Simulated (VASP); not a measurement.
Set up this calculation in VASP 6.6.1, as the native input.

| Quantity | Value |
| --- | --- |
| Task | G0W0 quasiparticle levels |
| Functional | PBEsol |
| Potentials or basis | VASP PAW PBE potentials, release 64 (Cd_GW, Te_GW) |
| Cutoff | 500 eV |
| k mesh | 4 × 4 × 4 |
| Occupations | gaussian, width 0.01 eV |
| Spin | no spin polarisation |
| Dipole correction | no |
| GW scheme | G0W0 |
| GW iterations | 1 |
| Cutoff of the response function | 60 |
| Frequency points | 48 |
| Empty bands | 40 |
| Further INCAR settings | ALGO = EVGW0; EDIFF = 1e-08; NBANDS = 49 |

CdTe:

```
Cd Te
1.0
     0.00000    3.27996    3.27996
     3.27996    0.00000    3.27996
     3.27996    3.27996    0.00000
Cd Te
1 1
Direct
  0.00000 0.00000 0.00000
  0.25000 0.25000 0.25000
```

The input as run:

POSCAR

```
CdTe
1.0
    0.0000000000      3.2799551159      3.2799551159
    3.2799551159      0.0000000000      3.2799551159
    3.2799551159      3.2799551159      0.0000000000
Cd Te
1 1
Direct
    0.0000000000      0.0000000000      0.0000000000
    0.2500000000      0.2500000000      0.2500000000
```

INCAR.step1

```
SYSTEM = CdTe
PREC = Accurate
ENCUT = 500
EDIFF = 1E-8
ISMEAR = 0
SIGMA = 0.01
LREAL = .False.
LASPH = .True.
NELM = 80
ALGO = Normal
LWAVE = .True.
LCHARG = .False.
GGA = PS
```

INCAR.step2

```
SYSTEM = CdTe
PREC = Accurate
ENCUT = 500
EDIFF = 1E-8
ISMEAR = 0
SIGMA = 0.01
LREAL = .False.
LASPH = .True.
NELM = 1
ALGO = Exact
LWAVE = .True.
LCHARG = .False.
GGA = PS
NBANDS = 49
LOPTICS = .True.
ISTART = 1
```

INCAR.step3

```
SYSTEM = CdTe
PREC = Accurate
ENCUT = 500
EDIFF = 1E-8
ISMEAR = 0
SIGMA = 0.01
LREAL = .False.
LASPH = .True.
ALGO = EVGW0
LWAVE = .False.
LCHARG = .False.
GGA = PS
NELMGW = 1
NBANDS = 49
ENCUTGW = 60
NOMEGA = 48
PRECFOCK = Fast
ISTART = 1
NBANDSGW = 17
```

KPOINTS

```
Automatic mesh
0
Gamma
  4 4 4
  0 0 0
```

Potentials or basis: VASP PAW PBE potentials, release 64 (Cd_GW, Te_GW).

Run with:

```bash
$ cat potpaw_PBE.64/Cd_GW/POTCAR potpaw_PBE.64/Te_GW/POTCAR > POTCAR
$ cp INCAR.step1 INCAR
$ mpirun -np 1 vasp_std > vasp.out
$ cp INCAR.step2 INCAR
$ mpirun -np 1 vasp_std > vasp.out
$ cp INCAR.step3 INCAR
$ mpirun -np 1 vasp_std > vasp.out
```

Results of the run:

| Item | Value |
| --- | --- |
| Band gap on the k mesh, mean-field level | 0.54 eV, direct |
| Quasiparticle gap | 1.30 eV |
| Least direct quasiparticle gap | 1.30 eV |

Caveat: bands, screening cutoff and mesh are small and nothing is extrapolated, so the quasiparticle values aren't converged; spin-orbit coupling is left out, which moves the levels of the heavy elements.

Wall time 2.5 min on 1 thread of Intel(R) Xeon(R) Platinum 8488C (Sapphire Rapids), on a shared host, peak memory 0.86 GiB.
